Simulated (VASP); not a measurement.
# B2As3 (R-3m) in VASP: further runs

B2As3 is run at these levels: PBE; tasks: single point, relaxation of cell and atoms.

Program: VASP 6.6.1. These are calculated values, not measurements. Logs are shortened: lines on timing, memory, paths and dates and some standing lists are left out, and cuts for length are marked.

### Step 1. The cell of the first run

It takes space group R-3m (No. 166, trigonal). Conventional cell: a = 5.231 Å, b = 5.231 Å, c = 12.260 Å, α = 90.00°, β = 90.00°, γ = 120.00°. B (site symmetry 3m) has 2 As at 1.89 to 1.91 Å within 2.5 Å. Within 2.5 Å of As (site symmetry -3m) lie 2 B at 1.89 Å. Within 2.5 Å of As (site symmetry 3m) lie 1 B at 1.91 Å.

The cell was generated, and may not be a known phase.

### Step 2. Single point, PBE

The input, INCAR:

```
SYSTEM = B2As3
  ALGO = Normal
  EDIFF = 1E-6
  ENCUT = 500
  GGA = PE
  GGA_COMPAT = .FALSE.
  ISIF = 2
  ISMEAR = 0
  LASPH = .TRUE.
  LCHARG = .FALSE.
  LREAL = .FALSE.
  LWAVE = .FALSE.
  NBANDS = 18
  NELM = 120
  PREC = Accurate
  SIGMA = 0.2
```

The input, KPOINTS:

```
k-points
0
G
  4 4 4
  0 0 0
```

The input, POSCAR:

```
B2As3
1.0
    2.6156875674      1.5101679211      4.0865043175
   -2.6156875674      1.5101679211      4.0865043175
    0.0000000000     -3.0203358423      4.0865043175
B As
2 3
Direct
    0.8458101390      0.8458101390      0.8458101390
    0.1541898610      0.1541898610      0.1541898610
    0.0000000000      0.0000000000      0.0000000000
    0.6900810371      0.6900810371      0.6900810371
    0.3099189629      0.3099189629      0.3099189629
```

Potentials or basis: VASP PAW PBE potentials, release 64 (B, As).

Started as:

```bash
$ cat potpaw_PBE.64/B/POTCAR potpaw_PBE.64/As/POTCAR > POTCAR
$ mpirun -np 1 vasp_std > vasp.out
```

OUTCAR:

```text
SYSTEM = B2As3
   EDIFF = 1E-6
   ENCUT = 500
   GGA = PE
   ISIF = 2
   ISMEAR = 0
   LASPH = .TRUE.
   LREAL = .FALSE.
   NELM = 120
   PREC = Accurate

 ion  position               nearest neighbor table
   1  0.846  0.846  0.846-   3 1.89   4 1.91
   2  0.154  0.154  0.154-   3 1.89   5 1.91
   3  0.000  0.000  0.000-   1 1.89   2 1.89
   4  0.690  0.690  0.690-   1 1.91
   5  0.310  0.310  0.310-   2 1.91

  LATTYP: Found a trigonal (rhomboedric) cell.
 ALAT       =     5.0815299012
 COS(alpha) =     0.4700770102

  Lattice vectors:

 A1 = (   2.6156875674,   1.5101679211,   4.0865043175)
 A2 = (  -2.6156875674,   1.5101679211,   4.0865043175)
 A3 = (   0.0000000000,  -3.0203358423,   4.0865043175)

Analysis of symmetry for initial positions (statically):
=====================================================================
 Subroutine PRICEL returns:
 Original cell was already a primitive cell.

 Routine SETGRP: Setting up the symmetry group for a
 trigonal (rhombohedral) supercell.

 Subroutine GETGRP returns: Found 12 space group operations
 (whereof 12 operations were pure point group operations)
 out of a pool of 12 trial point group operations.

The static configuration has the point symmetry D_3d.

Analysis of symmetry for dynamics (positions and initial velocities):
=====================================================================
 Subroutine PRICEL returns:
 Original cell was already a primitive cell.

 Routine SETGRP: Setting up the symmetry group for a
 trigonal (rhombohedral) supercell.

 Subroutine GETGRP returns: Found 12 space group operations
 (whereof 12 operations were pure point group operations)
 out of a pool of 12 trial point group operations.

The dynamic configuration has the point symmetry D_3d.

 Subroutine INISYM returns: Found 12 space group operations
 (whereof 12 operations are pure point group operations),
 and found     1 'primitive' translations

----------------------------------------------------------------------------------------

                                     Primitive cell

  volume of cell :      96.8533

  direct lattice vectors                    reciprocal lattice vectors
     2.615687567  1.510167921  4.086504318     0.191154328  0.110363003  0.081569309
[... 80 lines left out ...]
   EDIFF  = 0.1E-05   stopping-criterion for ELM
   LREAL  =      F    real-space projection
   EDIFFG = 0.1E-04   stopping-criterion for IOM
   NSW    =      0    number of steps for IOM
   IBRION =     -1    ionic relax: 0-MD 1-quasi-New 2-CG
   NFREE  =      0    steps in history (QN), initial steepest desc. (CG)
   ISIF   =      2    stress and relaxation
   ISYM   =      2    0-nonsym 1-usesym 2-fastsym
   POTIM  = 0.5000    time-step for ionic-motion
   TEBEG  =    0.0;   TEEND  =   0.0 temperature during run
   PSTRESS=    0.0 pullay stress
   NELECT =      21.0000    total number of electrons
   NUPDOWN=      -1.0000    fix difference up-down
   EMIN   =  10.00;   EMAX   =-10.00  energy-range for DOS
   EFERMI =   0.00;   METHOD = LEGACY
   ISMEAR =     0;   SIGMA  =   0.20  broadening in eV -4-tet -1-fermi 0-gaus
   EFERMI_NEDOS =   21; number of points for ismear=-14 and -15
   IALGO  =     38    algorithm
   IMIX   =      4    mixing-type and parameters
     AMIX     =   0.40;   BMIX     =  1.00
     AMIX_MAG =   1.60;   BMIX_MAG =  1.00
  volume/ion in A,a.u.               =      19.37       130.72
  Fermi-wavevector in a.u.,A,eV,Ry     =   0.983505  1.858555 13.160667  0.967282
  Thomas-Fermi vector in A             =   2.114668
   LORBIT       =      0    0 simple, 1 ext, 2 COOP (PROOUT), +10 PAW based schemes
   GGA     = PE    functional components
   LHFCALC =     F    Hartree Fock is set to
   AEXX    =    0.0000 exact exchange contribution
   IVDW    =     0    specifies the selected vdW correction
   LEPSILON=     F    determine dielectric tensor
   LRPA    =     F    only Hartree local field effects (RPA)
 non-spin polarized calculation
 Gauss-broadening in eV      SIGMA  =   0.20
  energy-cutoff  :      500.00
  volume of cell :       96.85
 maximum number of plane-waves:      2499
 NGX is ok and might be reduce to    40

 number of electron      21.0000000 magnetization

 Free energy of the ion-electron system (eV)
  ---------------------------------------------------
  ext. energy  EPLUGINS =         0.00000000
  ---------------------------------------------------
  free energy    TOTEN  =       -21.38359585 eV

  energy without entropy =      -21.34025691  energy(sigma->0) =      -21.36192638

 E-fermi :   3.6134     XC(G=0):  -9.3805

 val. band max:        3.5835747799   @ k =  -0.2500   0.5000   0.2500
 cond. band min:       3.6694224245   @ k =  -0.2500   0.5000   0.2500
 fundamental gap:      0.0858476446
 Fermi energy:         3.6133534844

 k-point     1 :       0.0000    0.0000    0.0000
  band No.  band energies     occupation
      1     -10.5286      2.00000
      2      -6.7734      2.00000
      3      -6.5888      2.00000
      4      -3.5105      2.00000
      5      -1.4546      2.00000
      6       0.1149      2.00000
[... 250 lines left out ...]
      5      -0.9423      2.00000
      6      -0.9423      2.00000
[... 10 lines left out ...]
     17       8.1595      0.00000
     18       8.7113      0.00000

------------------------ aborting loop because EDIFF is reached ----------------------------------------

  FORCE on cell =-STRESS in cart. coord.  units (eV):
  Direction    XX          YY          ZZ          XY          YZ          ZX
  --------------------------------------------------------------------------------------
  -------------------------------------------------------------------------------------
  Total        0.2606381      0.2606381      0.4201447      0.0000000     -0.0000000     -0.0000000
  in kB        4.3115572      4.3115572      6.9501649      0.0000000     -0.0000000     -0.0000000
  external PRESSURE =       5.1910931 kB  Pullay stress =       0.0000000 kB

 VOLUME and BASIS-vectors are now :
 -----------------------------------------------------------------------------
  energy-cutoff  :      500.00
  volume of cell :       96.85
      direct lattice vectors                 reciprocal lattice vectors
     2.615687567  1.510167921  4.086504318     0.191154328  0.110363003  0.081569309
    -2.615687567  1.510167921  4.086504318    -0.191154328  0.110363003  0.081569309
     0.000000000 -3.020335842  4.086504318     0.000000000 -0.220726006  0.081569309

 POSITION                                       TOTAL-FORCE (eV/Angst)
 -----------------------------------------------------------------------------------
      0.00000     -0.00000     10.36922         0.000000     -0.000000      0.024344
      0.00000     -0.00000      1.89029         0.000000      0.000000     -0.024344
      0.00000      0.00000      0.00000         0.000000     -0.000000      0.000000
      0.00000     -0.00000      8.46006         0.000000      0.000000     -0.063062
      0.00000     -0.00000      3.79946         0.000000     -0.000000      0.063062
 -----------------------------------------------------------------------------------
    total drift:                               -0.000000      0.000000     -0.000000

  FREE ENERGIE OF THE ION-ELECTRON SYSTEM (eV)
  ---------------------------------------------------
  free  energy   TOTEN  =       -21.3835958491 eV

  energy  without entropy=      -21.3402569059  energy(sigma->0) =      -21.36192638
```

stdout:

```text
POSCAR found type information on POSCAR B As
 POSCAR found :  2 types and       5 ions
 scaLAPACK will be used
 LDA part: xc-table for (Slater+PW92), standard interpolation
 POSCAR, INCAR and KPOINTS ok, starting setup
 FFT: planning ... GRIDC
 FFT: planning ... GRID_SOFT
 FFT: planning ... GRID
 WAVECAR not read
 entering main loop
```

Wall time 26 s (1 thread of Intel Xeon 8481C, shared host); peak memory 0.23 GiB.

Results:

```
Free energy            : -21.3836 eV
Pressure               : 0.5 GPa
Largest force          : 0.063 eV/Å
Band gap on the k mesh : zero (an odd number of electrons rules out a gap without spin polarisation)
```

Forces in eV/Å, atoms in the order of the input:
```
B    0.000  0.000  0.024
B    0.000  0.000 -0.024
As   0.000  0.000  0.000
As   0.000  0.000 -0.063
As   0.000  0.000  0.063
```

Stress tensor (GPa, compression positive):
```
0.43 0.00 0.00
0.00 0.43 0.00
0.00 0.00 0.70
```

Levels at points of the mesh, in eV from the Fermi level:
| k point | band 7 | band 8 | band 9 | band 10 | band 11 | band 12 | band 13 | band 14 |
| --- | --- | --- | --- | --- | --- | --- | --- | --- |
| (0.00, 0.00, 0.00) | -3.50 | -3.46 | -3.46 | -3.34 | 0.18 | 0.18 | 0.78 | 0.78 |
| (0.50, 0.00, 0.00) | -4.51 | -2.21 | -2.08 | -1.37 | -0.20 | 1.46 | 1.59 | 2.48 |
| (0.50, 0.50, 0.00) | -3.87 | -1.48 | -1.30 | 0.55 | 0.69 | 0.70 | 1.11 | 2.16 |
| (0.50, 0.50, 0.50) | -3.56 | -3.30 | -3.14 | -3.14 | 1.97 | 1.97 | 2.24 | 2.24 |

Caveat: the k points lie up to 0.37 Å⁻¹ apart, too coarse for converged energies and pressures of a metal; an odd number of electrons without spin polarisation forces a metal; a magnetic or distorted state may lie lower.

### Step 3. Single point, PBE

This run uses another cell than the first one, of 14.72 Å³/atom.

The input, INCAR:

```
SYSTEM = B2As3
PREC = Accurate
ENCUT = 500
EDIFF = 1E-6
ISMEAR = 0
SIGMA = 0.2
LREAL = .False.
LASPH = .True.
NELM = 120
ALGO = Normal
ISIF = 2
LWAVE = .False.
LCHARG = .False.
GGA = PE
NBANDS = 18
GGA_COMPAT = .False.
```

The input, KPOINTS:

```
regular mesh
0
Gamma
  5 5 5
  0 0 0
```

The input, POSCAR:

```
B2As3
1.0
    1.6691906500      0.9637076695      7.6277212475
   -1.6691906500      0.9637076695      7.6277212475
    0.0000000000     -1.9274153438      7.6277212469
B As
2 3
Direct
    0.4023204951      0.4023204951      0.4023204951
    0.5976795049      0.5976795049      0.5976795049
    0.7735912512      0.7735912512      0.7735912512
    0.2264087488      0.2264087488      0.2264087488
    0.0000000000      0.0000000000      0.0000000000
```

Potentials or basis: VASP PAW PBE potentials, release 64 (B, As).

Started as:

```bash
$ cat potpaw_PBE.64/B/POTCAR potpaw_PBE.64/As/POTCAR > POTCAR
$ mpirun -np 1 vasp_std > vasp.out
```

Run time: 2.5 min. Hardware: 1 thread of Intel Xeon 8481C, shared host; peak memory 0.45 GiB.

Results (log left out):

```
Free energy            : -24.9295 eV
Pressure               : 0.3 GPa
Largest force          : 0.070 eV/Å
Band gap on the k mesh : zero (an odd number of electrons rules out a gap without spin polarisation)
```

Forces in eV/Å, atoms in the order of the input:
```
B    0.000  0.000 -0.027
B    0.000  0.000  0.027
As   0.000  0.000  0.070
As   0.000  0.000 -0.070
As   0.000  0.000  0.000
```

Levels at points of the mesh, in eV from the Fermi level:
| k point | band 7 | band 8 | band 9 | band 10 | band 11 | band 12 | band 13 | band 14 |
| --- | --- | --- | --- | --- | --- | --- | --- | --- |
| (0.00, 0.00, 0.00) | -0.62 | -0.57 | -0.57 | 1.16 | 1.16 | 2.94 | 3.58 | 3.64 |

Caveat: the k points lie up to 0.44 Å⁻¹ apart, too coarse for converged energies and pressures of a metal; an odd number of electrons without spin polarisation forces a metal; a magnetic or distorted state may lie lower.

### Step 4. Relaxation of cell and atoms, PBE

This run uses another cell than the first one, of 18.35 Å³/atom.

The input, INCAR:

```
PREC = Accurate ; ENCUT = 500
EDIFF = 1E-7 ; ISMEAR = 0
SIGMA = 0.2 ; LREAL = False
LASPH = True ; NELM = 120
ALGO = Normal ; ISIF = 3
LWAVE = False ; LCHARG = False
GGA = PE ; IBRION = 2
NSW = 36 ; EDIFFG = -0.08
GGA_COMPAT = False ; NELMIN = 4
```

The input, KPOINTS:

```
regular mesh
0
Gamma
  4 4 4
```

The input, POSCAR:

```
B2As3
1.0
    2.3083091700      1.3327029200      4.9712184600
   -2.3083091700      1.3327029200      4.9712184600
    0.0000000000     -2.6654058400      4.9712184600
B As
2 3
Direct
    0.8977986600      0.8977986600      0.8977986600
    0.1022013400      0.1022013400      0.1022013400
    0.0000000000      0.0000000000      0.0000000000
    0.6842680000      0.6842680000      0.6842680000
    0.3157320000      0.3157320000      0.3157320000
```

Potentials or basis: VASP PAW PBE potentials, release 64 (B, As).

Started as:

```bash
$ cat potpaw_PBE.64/B/POTCAR potpaw_PBE.64/As/POTCAR > POTCAR
$ mpirun -np 1 vasp_std > vasp.out
```

OUTCAR:

```text
PREC = Accurate
   ENCUT = 500
   EDIFF = 1E-7
   ISMEAR = 0
   LREAL = False
   LASPH = True
   NELM = 120
   ISIF = 3
   GGA = PE
   IBRION = 2
   NSW = 36
   EDIFFG = -0.08
   NELMIN = 4

 ion  position               nearest neighbor table
   1  0.898  0.898  0.898-   3 1.52
   2  0.102  0.102  0.102-   3 1.52
   3  0.000  0.000  0.000-   1 1.52   2 1.52   4 2.68   5 2.68   4 2.68   4 2.68   5 2.68   5 2.68

   4  0.684  0.684  0.684-   3 2.68   3 2.68   3 2.68   5 2.72   5 2.72   5 2.72
   5  0.316  0.316  0.316-   3 2.68   3 2.68   3 2.68   4 2.72   4 2.72   4 2.72

  LATTYP: Found a trigonal (rhomboedric) cell.
 ALAT       =     5.6406915599
 COS(alpha) =     0.6650706213

  Lattice vectors:

 A1 = (   2.3083091700,   1.3327029200,   4.9712184600)
 A2 = (  -2.3083091700,   1.3327029200,   4.9712184600)
 A3 = (   0.0000000000,  -2.6654058400,   4.9712184600)

Analysis of symmetry for initial positions (statically):
=====================================================================
 Subroutine PRICEL returns:
 Original cell was already a primitive cell.

 Routine SETGRP: Setting up the symmetry group for a
 trigonal (rhombohedral) supercell.

 Subroutine GETGRP returns: Found 12 space group operations
 (whereof 12 operations were pure point group operations)
 out of a pool of 12 trial point group operations.

The static configuration has the point symmetry D_3d.
[... 285 lines left out ...]
      5      -0.5991      2.00000
      6       0.0727      2.00000
      7       0.0727      2.00000
      8       0.8473      2.00000
      9       0.8473      2.00000
     10       2.1710      2.00000
     11       3.8010      0.79688
     12       3.8010      0.79688
     13       5.4254      0.00000
     14       5.4254      0.00000
[... 190 lines left out ...]
      1      -9.5641      2.00000
      2      -8.3898      2.00000
      3      -7.4421      2.00000
      4      -2.8453      2.00000
      5      -1.0595      2.00000
      6      -1.0595      2.00000
      7       0.7489      2.00000
      8       1.0908      2.00000
      9       1.0908      2.00000
     10       1.8225      2.00000
     11       5.9336      0.00000
     12       5.9336      0.00000
     13       6.9662      0.00000
     14       6.9662      0.00000

[... ionic steps 4 to 29 ...]

--------------------------------------- Ionic step       30  -------------------------------------------

 number of electron      21.0000001 magnetization

------------------------ aborting loop because EDIFF is reached ----------------------------------------
[... 73 lines left out ...]
--------------------------------------- Ionic step       32  -------------------------------------------

 number of electron      21.0000001 magnetization

 Free energy of the ion-electron system (eV)
  ---------------------------------------------------
  ext. energy  EPLUGINS =         0.00000000
  ---------------------------------------------------
  free energy    TOTEN  =       -21.38197868 eV

  energy without entropy =      -21.33265199  energy(sigma->0) =      -21.35731533

 E-fermi :   3.3569     XC(G=0):  -9.2693

 val. band max:        3.3179400689   @ k =  -0.2500   0.5000   0.2500
 cond. band min:       3.3607720293   @ k =   0.2500   0.2500   0.2500
 fundamental gap:      0.0428319604
 Fermi energy:         3.3568772257

 k-point     1 :       0.0000    0.0000    0.0000
  band No.  band energies     occupation
      1     -10.5858      2.00000
      2      -7.0570      2.00000
      3      -6.8376      2.00000
      4      -3.7366      2.00000
      5      -1.5325      2.00000
      6       0.0063      2.00000
      7       0.0063      2.00000
      8       0.0582      2.00000
      9       0.0582      2.00000
     10       0.0613      2.00000
     11       3.6541      0.03559
     12       3.6541      0.03559
     13       4.1101      0.00000
     14       4.1101      0.00000
[... 234 lines left out ...]
  FREE ENERGIE OF THE ION-ELECTRON SYSTEM (eV)
  ---------------------------------------------------
  free  energy   TOTEN  =       -21.3819786800 eV

  energy  without entropy=      -21.3326519858  energy(sigma->0) =      -21.35731533

 reached required accuracy - stopping structural energy minimisation
```

OSZICAR:

```text
N       E                     dE             d eps       ncg     rms          rms(c)
DAV:   1     0.873264710536E+02    0.87326E+02   -0.85596E+03   364   0.120E+03
DAV:   2    -0.801862645156E+01   -0.95345E+02   -0.93063E+02   486   0.196E+02
DAV:   3    -0.137189628159E+02   -0.57003E+01   -0.54978E+01   484   0.485E+01
[... 379 lines left out ...]
DAV:   1    -0.213820561907E+02   -0.43453E-03   -0.33239E-03   382   0.362E-01    0.384E-02
DAV:   2    -0.213819908535E+02    0.65337E-04   -0.31787E-04   512   0.104E-01    0.176E-02
DAV:   3    -0.213819816234E+02    0.92301E-05   -0.26620E-05   400   0.332E-02    0.804E-03
DAV:   4    -0.213819787085E+02    0.29149E-05   -0.62647E-06   466   0.142E-02    0.216E-03
DAV:   5    -0.213819786800E+02    0.28480E-07   -0.74097E-07   436   0.507E-03
  32 F= -.21381979E+02 E0= -.21357315E+02  d E =-.356976E-03
```

It took 8.4 min on 1 thread of Intel Xeon 8481C, shared host; peak memory 0.27 GiB.

What came out:

| Property | Result |
| --- | --- |
| Free energy | -21.3820 eV |
| Relaxed volume | 19.87 Å³/atom |
| Relaxed cell | a = 5.093 Å, b = 5.093 Å, c = 5.093 Å, α = 62.85°, β = 62.85°, γ = 62.85° |
| Space group after relaxing (to 0.1 Å) | R-3m (No. 166) |
| Pressure after relaxing | -0.2 GPa |
| Largest force after relaxing | 0.062 eV/Å |
| Band gap on the k mesh | zero (an odd number of electrons rules out a gap without spin polarisation) |

Forces in eV/Å, atoms in the order of the input:
```
B    0.000  0.000 -0.062
B    0.000  0.000  0.062
As   0.000  0.000  0.000
As   0.000  0.000  0.020
As   0.000  0.000 -0.020
```

Final structure:
```cif
data_structure
_symmetry_space_group_name_H-M 'P 1'
_symmetry_Int_Tables_number 1
_cell_length_a 5.0931
_cell_length_b 5.0931
_cell_length_c 5.0931
_cell_angle_alpha 62.853
_cell_angle_beta 62.853
_cell_angle_gamma 62.853
_cell_volume 99.34
loop_
_atom_site_label
_atom_site_type_symbol
_atom_site_fract_x
_atom_site_fract_y
_atom_site_fract_z
_atom_site_occupancy
B1 B 0.84543 0.84543 0.84543 1
B2 B 0.15457 0.15457 0.15457 1
As1 As 0.00000 0.00000 0.00000 1
As2 As 0.68898 0.68898 0.68898 1
As3 As 0.31102 0.31102 0.31102 1
```

Caveat: the k points lie up to 0.36 Å⁻¹ apart in the final cell, too coarse for converged energies and pressures of a metal; an odd number of electrons without spin polarisation forces a metal; a magnetic or distorted state may lie lower; the relaxation stopped at a loose force limit of 0.08 eV/Å, so its end isn't a converged minimum.

### Step 5. Summary

```csv
task,cell,k mesh,gap on the mesh (eV),pressure (GPa),largest force (eV/Å)
single point,"a = 5.082 Å, angles 62.0°, 5 atoms, atomic positions A",4 × 4 × 4,none,0.5,0.06
single point,"a = 7.867 Å, angles 24.5°, 5 atoms, atomic positions B",5 × 5 × 5,none,0.3,0.07
relaxation of cell and atoms,"relaxed from a = 5.641 Å, angles 48.3°, 5 atoms, atomic positions C",4 × 4 × 4,none,-0.2,0.06
```

Alike in all rows: level PBE; potentials or basis VASP PAW PBE potentials, release 64 (B, As); no spin polarisation; cutoff (eV) 500; smearing gaussian 0.2 eV.

Caveats: all runs use coarse meshes; an odd number of electrons without spin polarisation forces a metal; a magnetic or distorted state may lie lower; the relaxation stopped at a loose force limit of 0.08 eV/Å, so its end isn't a converged minimum (at least some runs).

Absolute energies hang on the potentials; compare differences alone.

The gap in the log of VASP goes by the Fermi energy; the results here count the filled bands.